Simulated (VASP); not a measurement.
Set up this calculation in VASP 6.6.1, as the native input.

* Task: single point
* Functional: PBEsol
* Potentials or basis: VASP PAW PBE potentials, release 64 (Ga_d, Al, N)
* Cutoff: 520 eV
* k mesh: 6 × 6 × 1
* Occupations: fermi-dirac, width 0.05 eV
* Spin: no spin polarisation
* Dipole correction: no
* Further INCAR settings: ALGO = Normal; EDIFF = 1e-06; NBANDS = 56

The structure of AlGa2N3 (an interface model) lies in POSCAR:

```
AlGa2N3
1.0
    2.1888610000      2.1888610000      0.0000000000
   -2.1888610000      2.1888610000      0.0000000000
    0.0000000000      0.0000000000     13.6167383055
Ga Al N
4 2 6
Direct
    0.0000000000      0.0000000000      0.0004850000
    0.0000000000      0.0000000000      0.3400300000
    0.5000000000      0.5000000000      0.1703010000
    0.5000000000      0.5000000000      0.5098680000
    0.0000000000      0.0000000000      0.6749590000
    0.5000000000      0.5000000000      0.8354350000
    0.5000000000      0.0000000000      0.0854430000
    0.5000000000      0.0000000000      0.4248980000
    0.5000000000      0.0000000000      0.7552010000
    0.0000000000      0.5000000000      0.2551640000
    0.0000000000      0.5000000000      0.5955580000
    0.0000000000      0.5000000000      0.9148350000
```

One way to write it, as run:

INCAR

```
SYSTEM = AlGa2N3
PREC = Accurate
ENCUT = 520
EDIFF = 1E-6
ISMEAR = -1
SIGMA = 0.05
LREAL = .False.
LASPH = .True.
NELM = 120
ALGO = Normal
ISIF = 2
LWAVE = .False.
LCHARG = .True.
GGA = PS
LELF = .True.
LVHAR = .True.
NBANDS = 56
GGA_COMPAT = .False.
```

KPOINTS

```
Automatic mesh
0
Gamma
  6 6 1
  0 0 0
```

Potentials or basis: VASP PAW PBE potentials, release 64 (Ga_d, Al, N).

The run is started by

```bash
$ cat potpaw_PBE.64/Ga_d/POTCAR potpaw_PBE.64/Al/POTCAR potpaw_PBE.64/N/POTCAR > POTCAR
$ mpirun -np 1 vasp_std > vasp.out
```

It gave:

```json
{"Pressure": "3.4 GPa", "Largest force": "0.013 eV/Å", "Band gap on the k mesh": "2.33 eV"}
```

Caveat: the k points lie up to 0.46 Å⁻¹ apart; the PAW data sets were made with another functional, which shifts forces and pressure a little.

Wall time 2.6 min on 1 thread of Intel(R) Xeon(R) Processor (Emerald Rapids), with other jobs on the host, peak memory 0.28 GiB.
